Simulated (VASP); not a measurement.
Write the native input for VASP 6.6.1 that does the following.

```
Task                   : single point
Functional             : PBE
Potentials or basis    : VASP PAW PBE potentials, release 64 (Hf_pv, O)
Cutoff                 : 520 eV
k mesh                 : 1 × 1 × 1, shifted
Occupations            : fermi-dirac, width 0.01 eV
Spin                   : no spin polarisation
Dipole correction      : no
Further INCAR settings : ALGO = Normal; EDIFF = 1e-06; NBANDS = 109
```

The structure of Hf8O17 (a cell with a defect) lies in POSCAR:

```
Hf8O17
1.0
    0.0000000000      5.0697034800      5.1017273300
    5.2943205200      0.0000000000      5.1017273300
    5.2943205200      5.0697034800      0.0000000000
Hf O
8 17
Direct
    0.2853291050     -0.0007284382      0.0154776396
    0.7713040435      0.5079697353      0.5109772626
    0.3102350163      0.4747075612      0.9733436044
    0.7931008072      1.0064757687      0.4734752411
    0.2720986015      0.0565526359      0.4777618223
    0.7724103085      0.5751460299     -0.0566840309
    0.2897528021      0.5303792295      0.4384179902
    0.8110040326      1.0206165923      0.9447528939
    0.0904698387      0.3156914212     -0.0055441617
    0.5423727734      0.7988206220      0.5642213345
    0.4327439374      0.4340822793      0.6740927883
    0.9218590927      0.9386229335      0.1916176663
    0.1223342947      0.4195253189      0.3343383705
    0.6247381687      0.9226602886      0.8265088380
    0.3907092552      0.6475341979      0.0772847822
    0.8948494512      0.1442027476      0.5980926962
    0.1837971743      0.8899452360      0.3708394057
    0.6954442619      0.3810721109      0.8664048741
    0.4547232836      0.1197382293      0.1141705406
    0.9444480457      0.6333595241      0.6042338508
    0.1506755197      0.0835427994      0.7810442581
    0.6048533609      0.6397813656      0.2732187034
    0.0186790064      0.7196889534      0.9081369343
    0.4966904436      0.2208020375      0.4163509243
    0.8233223471      0.3817716539      0.2414227650
```

The input as run:

INCAR

```
SYSTEM = Hf8O17
  PREC = Accurate
  ENCUT = 520
  EDIFF = 1E-6
  ISMEAR = -1
  SIGMA = 0.01
  LREAL = .False.
  LASPH = .True.
  NELM = 120
  ALGO = Normal
  ISIF = 2
  LWAVE = .False.
  LCHARG = .False.
  GGA = PE
  NBANDS = 109
  GGA_COMPAT = .False.
```

KPOINTS

```
Automatic mesh
0
Gamma
  1 1 1
  0.25 0.25 0.25
```

Potentials or basis: VASP PAW PBE potentials, release 64 (Hf_pv, O).

Launch:

```sh
$ cat potpaw_PBE.64/Hf_pv/POTCAR potpaw_PBE.64/O/POTCAR > POTCAR
$ mpirun -np 1 vasp_std > vasp.out
```

It gave:

| Property | Result |
| --- | --- |
| Pressure | 1.7 GPa |
| Largest force | 0.260 eV/Å |
| Band gap on the k mesh | 1.64 eV |

Caveat: spin-orbit coupling is left out, which moves the levels of the heavy elements.

Run time: 7.5 min on 1 thread of Intel Xeon 8481C, on a shared host, peak memory 0.46 GiB.
